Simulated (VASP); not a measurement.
# CrO2 (P4_2/mnm) in VASP: single point with PBE+U

Aim: the single point of CrO2 with PBE+U.

Program: VASP 6.6.1. These are calculated values, not measurements. Logs are shortened: lines on timing, memory, paths and dates and some standing lists are left out, and cuts for length are marked.

**1. The cell of the first run**

Symmetry: P4_2/mnm, No. 136, tetragonal system. Conventional cell: a = 4.478 Å, b = 4.478 Å, c = 2.971 Å, α = 90.00°, β = 90.00°, γ = 90.00°. Cr (site symmetry mmm) has 6 O at 1.92 to 1.94 Å within 2.5 Å. Within 2.5 Å of O (site symmetry m2m) lie 3 Cr at 1.92 to 1.94 Å and 1 O at 2.49 Å.

**2. Single point, PBE+U, collinear spin, ferrimagnetic start**

Input file INCAR:

```
PREC = Accurate
ENCUT = 700
EDIFF = 1E-6
ISMEAR = 0
SIGMA = 0.1
LREAL = F
LASPH = T
NELM = 200
ALGO = Normal
ISIF = 2
LWAVE = F
LCHARG = F
ISPIN = 2
MAGMOM = 2.11 2.11 -0.22 -0.22 -0.22 -0.22
LORBIT = 11
LMAXMIX = 4
LDAU = T
LDAUTYPE = 2
LDAUL = 2 -1
LDAUU = 3.7 0
LDAUJ = 0 0
LDAUPRINT = 1
GGA = PE
NBANDS = 39
GGA_COMPAT = F
```

Input file KPOINTS:

```
Automatic mesh
0
Gamma
  6 6 6
```

Input file POSCAR:

```
CrO2
1.0
    4.4782990872      0.0000000000      0.0000000000
    0.0000000000      4.4783474524      0.0000000000
    0.0000000000      0.0000000000      2.9710169011
Cr O
2 4
Direct
    0.0000000000      0.0000000000      0.5000000000
    0.5000000000      0.5000000000      0.0000000000
    0.3033576436      0.3033674411      0.5000000000
    0.6966423564      0.6966325589      0.5000000000
    0.1966423564      0.8033674411      0.0000000000
    0.8033576436      0.1966325589      0.0000000000
```

Potentials or basis: VASP PAW PBE potentials, release 64 (Cr_sv, O).

Command:

```sh
$ cat potpaw_PBE.64/Cr_sv/POTCAR potpaw_PBE.64/O/POTCAR > POTCAR
$ mpirun -np 1 vasp_std > vasp.out
```

OUTCAR:

```text
PREC = Accurate
   ENCUT = 700
   EDIFF = 1E-6
   ISMEAR = 0
   LREAL = F
   LASPH = T
   NELM = 200
   ISIF = 2
   ISPIN = 2
   LORBIT = 11
   GGA = PE

 ion  position               nearest neighbor table
   1  0.000  0.000  0.500-   3 1.92   4 1.92   5 1.94   6 1.94   5 1.94   6 1.94
   2  0.500  0.500  0.000-   5 1.92   6 1.92   3 1.94   4 1.94   3 1.94   4 1.94
   3  0.303  0.303  0.500-   1 1.92   2 1.94   2 1.94
   4  0.697  0.697  0.500-   1 1.92   2 1.94   2 1.94
   5  0.197  0.803  0.000-   2 1.92   1 1.94   1 1.94
   6  0.803  0.197  0.000-   2 1.92   1 1.94   1 1.94

  LATTYP: Found a simple orthorhombic cell.
 ALAT       =     2.9710169011
 B/A-ratio  =     1.5073287148
 C/A-ratio  =     1.5073449938

  Lattice vectors:

 A1 = (   0.0000000000,   0.0000000000,   2.9710169011)
 A2 = (   4.4782990872,   0.0000000000,   0.0000000000)
 A3 = (   0.0000000000,   4.4783474524,   0.0000000000)

Analysis of symmetry for initial positions (statically):
=====================================================================
 Subroutine PRICEL returns:
 Original cell was already a primitive cell.

 Routine SETGRP: Setting up the symmetry group for a
 simple orthorhombic supercell.

 Subroutine GETGRP returns: Found  8 space group operations
 (whereof  4 operations were pure point group operations)
 out of a pool of  8 trial point group operations.

The static configuration has the point symmetry C_2h.
 The point group associated with its full space group is D_2h.

Analysis of symmetry for dynamics (positions and initial velocities):
=====================================================================
 Subroutine PRICEL returns:
 Original cell was already a primitive cell.

 Routine SETGRP: Setting up the symmetry group for a
 simple orthorhombic supercell.

 Subroutine GETGRP returns: Found  8 space group operations
 (whereof  4 operations were pure point group operations)
 out of a pool of  8 trial point group operations.

The dynamic configuration has the point symmetry C_2h.
 The point group associated with its full space group is D_2h.

Analysis of structural, dynamic, and magnetic symmetry:
=====================================================================
 Subroutine PRICEL returns:
 Original cell was already a primitive cell.

 Routine SETGRP: Setting up the symmetry group for a
 simple orthorhombic supercell.

 Subroutine GETGRP returns: Found  8 space group operations
 (whereof  4 operations were pure point group operations)
 out of a pool of  8 trial point group operations.

The overall configuration has the point symmetry C_2h.
 The point group associated with its full space group is D_2h.

 Subroutine INISYM returns: Found  8 space group operations
 (whereof  4 operations are pure point group operations),
 and found     1 'primitive' translations

----------------------------------------------------------------------------------------

                                     Primitive cell

[... 161 lines left out ...]
 occupancies and eigenvectors

  o =  0.0394  v =  0.0000  0.0000  0.0000  0.0000  0.0000 -0.5381 -0.0000 -0.8429 -0.0000  0.0000      0.0000  0.0000  0.0000  0.0000  0.0000  0.0000  0.0000  0.0000  0.0000  0.0000
  o =  0.0564  v =  0.0000  0.0000  0.0000  0.0000  0.0000 -0.0000  0.7071 -0.0000  0.7071  0.0000      0.0000  0.0000  0.0000  0.0000  0.0000  0.0000  0.0000  0.0000  0.0000  0.0000
  o =  0.0716  v =  0.0000  0.0000  0.0000  0.0000  0.0000  0.0000 -0.0000 -0.0000 -0.0000  1.0000      0.0000  0.0000  0.0000  0.0000  0.0000  0.0000  0.0000  0.0000  0.0000  0.0000
  o =  0.1953  v =  0.0000  0.0000  0.0000  0.0000  0.0000 -0.8429  0.0000  0.5381 -0.0000  0.0000      0.0000  0.0000  0.0000  0.0000  0.0000  0.0000  0.0000  0.0000  0.0000  0.0000
  o =  0.1966  v =  0.0000  0.0000  0.0000  0.0000  0.0000  0.0000  0.7071 -0.0000 -0.7071 -0.0000      0.0000  0.0000  0.0000  0.0000  0.0000  0.0000  0.0000  0.0000  0.0000  0.0000
  o =  0.2819  v =  0.0000 -0.7071 -0.0000  0.7071  0.0000  0.0000  0.0000  0.0000  0.0000  0.0000      0.0000  0.0000  0.0000  0.0000  0.0000  0.0000  0.0000  0.0000  0.0000  0.0000
  o =  0.3099  v = -0.8153 -0.0000  0.5791  0.0000  0.0001  0.0000  0.0000  0.0000  0.0000  0.0000      0.0000  0.0000  0.0000  0.0000  0.0000  0.0000  0.0000  0.0000  0.0000  0.0000
  o =  0.4578  v =  0.0001  0.0000 -0.0000 -0.0000  1.0000  0.0000  0.0000  0.0000  0.0000  0.0000      0.0000  0.0000  0.0000  0.0000  0.0000  0.0000  0.0000  0.0000  0.0000  0.0000
  o =  0.8123  v = -0.0000 -0.7071 -0.0000 -0.7071 -0.0000  0.0000  0.0000  0.0000  0.0000  0.0000      0.0000  0.0000  0.0000  0.0000  0.0000  0.0000  0.0000  0.0000  0.0000  0.0000
  o =  0.8932  v = -0.5791  0.0000 -0.8153  0.0000  0.0000  0.0000  0.0000  0.0000  0.0000  0.0000      0.0000  0.0000  0.0000  0.0000  0.0000  0.0000  0.0000  0.0000  0.0000  0.0000

atom =   2  type =  1  l = 2

 onsite density matrix

spin component  1

  0.5055  0.0000 -0.2754  0.0000 -0.0000
  0.0000  0.5471  0.0000 -0.2652  0.0000
 -0.2754  0.0000  0.6976  0.0000 -0.0000
  0.0000 -0.2652  0.0000  0.5471  0.0000
 -0.0000  0.0000 -0.0000  0.0000  0.4578

spin component  2

  0.1502  0.0000  0.0707  0.0000  0.0000
  0.0000  0.1265  0.0000  0.0701  0.0000
  0.0707  0.0000  0.0845  0.0000  0.0000
  0.0000  0.0701  0.0000  0.1265  0.0000
  0.0000  0.0000  0.0000  0.0000  0.0716

 occupancies and eigenvectors

  o =  0.0394  v =  0.0000  0.0000  0.0000  0.0000  0.0000 -0.5381 -0.0000  0.8429  0.0000 -0.0000      0.0000  0.0000  0.0000  0.0000  0.0000  0.0000  0.0000  0.0000  0.0000  0.0000
  o =  0.0564  v =  0.0000  0.0000  0.0000  0.0000  0.0000  0.0000 -0.7071 -0.0000  0.7071  0.0000      0.0000  0.0000  0.0000  0.0000  0.0000  0.0000  0.0000  0.0000  0.0000  0.0000
  o =  0.0716  v =  0.0000  0.0000  0.0000  0.0000  0.0000 -0.0000  0.0000 -0.0000 -0.0000  1.0000      0.0000  0.0000  0.0000  0.0000  0.0000  0.0000  0.0000  0.0000  0.0000  0.0000
  o =  0.1953  v =  0.0000  0.0000  0.0000  0.0000  0.0000 -0.8429  0.0000 -0.5381  0.0000 -0.0000      0.0000  0.0000  0.0000  0.0000  0.0000  0.0000  0.0000  0.0000  0.0000  0.0000
  o =  0.1966  v =  0.0000  0.0000  0.0000  0.0000  0.0000 -0.0000 -0.7071 -0.0000 -0.7071 -0.0000      0.0000  0.0000  0.0000  0.0000  0.0000  0.0000  0.0000  0.0000  0.0000  0.0000
  o =  0.2819  v = -0.0000  0.7071 -0.0000  0.7071  0.0000  0.0000  0.0000  0.0000  0.0000  0.0000      0.0000  0.0000  0.0000  0.0000  0.0000  0.0000  0.0000  0.0000  0.0000  0.0000
  o =  0.3099  v = -0.8153 -0.0000 -0.5791 -0.0000 -0.0001  0.0000  0.0000  0.0000  0.0000  0.0000      0.0000  0.0000  0.0000  0.0000  0.0000  0.0000  0.0000  0.0000  0.0000  0.0000
  o =  0.4578  v = -0.0001 -0.0000 -0.0000 -0.0000  1.0000  0.0000  0.0000  0.0000  0.0000  0.0000      0.0000  0.0000  0.0000  0.0000  0.0000  0.0000  0.0000  0.0000  0.0000  0.0000
  o =  0.8123  v =  0.0000  0.7071 -0.0000 -0.7071 -0.0000  0.0000  0.0000  0.0000  0.0000  0.0000      0.0000  0.0000  0.0000  0.0000  0.0000  0.0000  0.0000  0.0000  0.0000  0.0000
  o =  0.8932  v = -0.5791  0.0000  0.8153 -0.0000 -0.0000  0.0000  0.0000  0.0000  0.0000  0.0000      0.0000  0.0000  0.0000  0.0000  0.0000  0.0000  0.0000  0.0000  0.0000  0.0000

 number of electron      51.9999978 magnetization       4.0000147

 Free energy of the ion-electron system (eV)
  ---------------------------------------------------
  ext. energy  EPLUGINS =         0.00000000
  ---------------------------------------------------
  free energy    TOTEN  =       -45.14497404 eV

  energy without entropy =      -45.14126197  energy(sigma->0) =      -45.14311801

 E-fermi :   6.0362     XC(G=0): -11.6774

 val. band max:        5.9898087675   @ k =   0.1667   0.0000   0.0000
 cond. band min:       6.0461764536   @ k =   0.0000   0.0000   0.0000
 fundamental gap:      0.0563676860
 Fermi energy:         6.0362328494

 spin component 1

 k-point     1 :       0.0000    0.0000    0.0000
  band No.  band energies     occupation
      1     -67.5618      1.00000
      2     -67.5576      1.00000
      3     -38.9111      1.00000
      4     -38.9111      1.00000
      5     -38.8537      1.00000
      6     -38.8537      1.00000
[... 1961 lines left out ...]
     37      18.4174      0.00000
     38      20.8850      0.00000

 [... further k-points ...]

 [bands above 38 left out]

------------------------ aborting loop because EDIFF is reached ----------------------------------------

  FORCE on cell =-STRESS in cart. coord.  units (eV):
  Direction    XX          YY          ZZ          XY          YZ          ZX
  --------------------------------------------------------------------------------------
  -------------------------------------------------------------------------------------
  Total       -0.9649038     -0.9650201     -0.8057985      0.0000000      0.0000000      0.0000000
  in kB      -25.9452938    -25.9484223    -21.6671118      0.0000000      0.0000000      0.0000000
  external PRESSURE =     -24.5202760 kB  Pullay stress =       0.0000000 kB

 VOLUME and BASIS-vectors are now :
 -----------------------------------------------------------------------------
  energy-cutoff  :      700.00
  volume of cell :       59.58
      direct lattice vectors                 reciprocal lattice vectors
     4.478299087  0.000000000  0.000000000     0.223299065  0.000000000  0.000000000
     0.000000000  4.478347452  0.000000000     0.000000000  0.223296654  0.000000000
     0.000000000  0.000000000  2.971016901     0.000000000  0.000000000  0.336585093

 POSITION                                       TOTAL-FORCE (eV/Angst)
 -----------------------------------------------------------------------------------
      0.00000      0.00000      1.48551         0.000000      0.000000      0.000000
      2.23915      2.23917      0.00000         0.000000      0.000000      0.000000
      1.35853      1.35858      1.48551        -0.156588     -0.156627      0.000000
      3.11977      3.11976      1.48551         0.156588      0.156627     -0.000000
      0.88062      3.59776      0.00000         0.156588     -0.156627      0.000000
      3.59768      0.88059      0.00000        -0.156588      0.156627      0.000000
 -----------------------------------------------------------------------------------
    total drift:                                0.000000      0.000000     -0.000000

  FREE ENERGIE OF THE ION-ELECTRON SYSTEM (eV)
  ---------------------------------------------------
  free  energy   TOTEN  =       -45.1449740437 eV

  energy  without entropy=      -45.1412619665  energy(sigma->0) =      -45.14311801

 total charge

# of ion       s       p       d       tot
------------------------------------------
    1        2.150   6.046   3.291  11.487
    2        2.150   6.046   3.291  11.487
    3        1.565   3.466   0.000   5.031
    4        1.565   3.466   0.000   5.031
    5        1.565   3.466   0.000   5.031
    6        1.565   3.466   0.000   5.031
--------------------------------------------------
tot         10.559  25.957   6.582  43.098

 magnetization (x)

# of ion       s       p       d       tot
------------------------------------------
    1        0.014   0.013   2.187   2.214
    2        0.014   0.013   2.187   2.214
    3       -0.005  -0.175   0.000  -0.180
    4       -0.005  -0.175   0.000  -0.180
    5       -0.005  -0.175   0.000  -0.180
    6       -0.005  -0.175   0.000  -0.180
--------------------------------------------------
tot          0.007  -0.674   4.374   3.706
```

Wall time 7.9 min (1 thread of AMD EPYC 9R45 (Zen 5), shared host); peak memory 0.42 GiB.

Results:

| Quantity | Value |
| --- | --- |
| Free energy | -45.1450 eV |
| Pressure | -2.5 GPa |
| Largest force | 0.221 eV/Å |
| Band gap on the k mesh | zero (filled and empty bands overlap) |
| Net moment | 4.00 μB per cell |
| Site moments | Cr +2.21; O -0.18 μB |
| Valence electrons inside the program's atomic spheres | Cr 11.49; O 5.03 |

Forces on the atoms (eV/Å):
```
Cr   0.000  0.000  0.000
Cr   0.000  0.000  0.000
O   -0.157 -0.157  0.000
O    0.157  0.157  0.000
O    0.157 -0.157  0.000
O   -0.157  0.157  0.000
```

Stress tensor (GPa, compression positive):
```
-2.59  0.00  0.00
 0.00 -2.59  0.00
 0.00  0.00 -2.17
```

Eigenvalues of the final occupation matrices:
```csv
site,spin,trace,eigenvalues
site 1 d,1,2.76,0.28 0.31 0.46 0.81 0.89
site 1 d,2,0.56,0.04 0.06 0.07 0.20 0.20
site 2 d,1,2.76,0.28 0.31 0.46 0.81 0.89
site 2 d,2,0.56,0.04 0.06 0.07 0.20 0.20
```

The state reached can hang on the start; a lower one may exist.

The gap in the log of VASP goes by the Fermi energy; the results here count the filled bands.